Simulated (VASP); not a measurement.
Input of a VASP 6.6.1 run:

File POSCAR:

```
GaCo
1.0
    2.8586839818      0.0000000000      0.0000000000
    0.0000000000      2.8586839818      0.0000000000
    0.0000000000      0.0000000000      2.8586839818
Ga Co
1 1
Direct
    0.5000000000      0.5000000000      0.5000000000
    0.0000000000      0.0000000000      0.0000000000
```

File INCAR.step1:

```
SYSTEM = GaCo
  PREC = Accurate
  ENCUT = 520
  ISMEAR = -5
  SIGMA = 0.05
  LREAL = .FALSE.
  LASPH = .TRUE.
  NELM = 150
  ISPIN = 2
  MAGMOM = 0 2
  LMAXMIX = 4
  LDAU = .TRUE.
  LDAUTYPE = 2
  LDAUL = -1 2
  LDAUU = 0 6.2
  LDAUJ = 0 0
  NBANDS = 22
  GGA = PE
  ALGO = Normal
  EDIFF = 1E-4
  LWAVE = .TRUE.
  LCHARG = .FALSE.
```

File INCAR.step2:

```
SYSTEM = GaCo
  PREC = Accurate
  ENCUT = 520
  EDIFF = 1E-6
  ISMEAR = -5
  SIGMA = 0.05
  LREAL = .FALSE.
  LASPH = .TRUE.
  NELM = 150
  ALGO = Normal
  ISIF = 2
  LWAVE = .FALSE.
  LCHARG = .TRUE.
  ISPIN = 2
  MAGMOM = 0 2
  LORBIT = 11
  LMAXMIX = 4
  LDAU = .TRUE.
  LDAUTYPE = 2
  LDAUL = -1 2
  LDAUU = 0 6.2
  LDAUJ = 0 0
  LDAUPRINT = 1
  METAGGA = R2SCAN
  LMIXTAU = .TRUE.
  LELF = .TRUE.
  LVHAR = .TRUE.
  NBANDS = 22
  ISTART = 1
```

The input KPOINTS:

```
regular mesh
0
G
  9 9 9
  0 0 0
```

Potentials or basis: VASP PAW PBE potentials, release 64 (Ga_d, Co).

Run with:

```bash
$ cat potpaw_PBE.64/Ga_d/POTCAR potpaw_PBE.64/Co/POTCAR > POTCAR
$ cp INCAR.step1 INCAR
$ mpirun -np 1 vasp_std > vasp.out
$ cp INCAR.step2 INCAR
$ mpirun -np 1 vasp_std > vasp.out
```

(1) Predict the site moments.

(2) What does it give for the net moment?

(3) Predict the pressure.

Results:

(1) Ga -0.04; Co +1.93 μB.

(2) 1.88 μB per cell.

(3) 27.4 GPa.

Caveat: the cell stands under pressure; the PAW data sets were made with another functional, which shifts forces and pressure a little; the U is typed as a test and isn't derived for this compound; tetrahedron occupations give inexact forces and stress in metals.

Cost: the r2SCAN+U single point behind this (2 atoms in its input) took 87 s of wall time on one MPI rank of AMD EPYC 9R45 (Zen 5). The host was shared with other jobs.
